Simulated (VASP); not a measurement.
Runs of VASP 6.6.1 on Sb. The structure is that of space group P6_3/mmc (No. 194), or close to it. The cells are those of the table. This isn't the form of Sb at room conditions, which is rhombohedral.

```csv
cell,k mesh,gap on the mesh (eV),pressure (GPa)
"a = 3.360, b = 3.360, c = 11.408 Å, angles 90.0, 90.0, 120.0°, 4 atoms",14 × 14 × 4,none,-0.2
"a = 3.315, b = 3.315, c = 11.254 Å, angles 90.0, 90.0, 120.0°, 4 atoms",14 × 14 × 4,none,2.3
"a = 3.268, b = 3.268, c = 11.095 Å, angles 90.0, 90.0, 120.0°, 4 atoms",14 × 14 × 4,none,5.5
"a = 3.447, b = 3.447, c = 11.704 Å, angles 90.0, 90.0, 120.0°, 4 atoms",14 × 14 × 4,none,(b)
"a = 3.489, b = 3.489, c = 11.847 Å, angles 90.0, 90.0, 120.0°, 4 atoms",14 × 14 × 4,none,-5.0
"a = 3.220, b = 3.220, c = 10.932 Å, angles 90.0, 90.0, 120.0°, 4 atoms",14 × 14 × 4,none,(a)
"a = 3.404, b = 3.404, c = 11.558 Å, angles 90.0, 90.0, 120.0°, 4 atoms",14 × 14 × 4,none,-2.2
"a = 3.360, b = 3.360, c = 11.408 Å, angles 90.0, 90.0, 120.0°, 4 atoms",11 × 11 × 3,none,-0.2
```

Alike in all rows: task single point; level revPBE; potentials or basis VASP PAW PBE potentials, release 64 (Sb); no spin polarisation; cutoff (eV) 520; smearing fermi-dirac 0.1 eV.

Question: Estimate the missing entries.

Answer: (a) 9.5; (b) -3.7.

Caveats: the PAW data sets were made with another functional, which shifts forces and pressure a little; spin-orbit coupling is left out, which moves the levels of the heavy elements; the cell stands under pressure (at least some runs); the cell stands under tension (at least some runs).

A k mesh can miss the band edges, and the runs leave out spin-orbit coupling on Sb.

A gap of «none» marks levels without a gap at the run's occupations.

Timing: 8 timed runs behind this (revPBE single point; inputs of 4 atoms) needed 28 s to 1.7 min of wall time each (median 73 s), on one MPI rank of AMD EPYC 9R45 (Zen 5). Launch command: `mpirun -np 1 vasp_std > vasp.out`. The hosts were shared with other jobs.
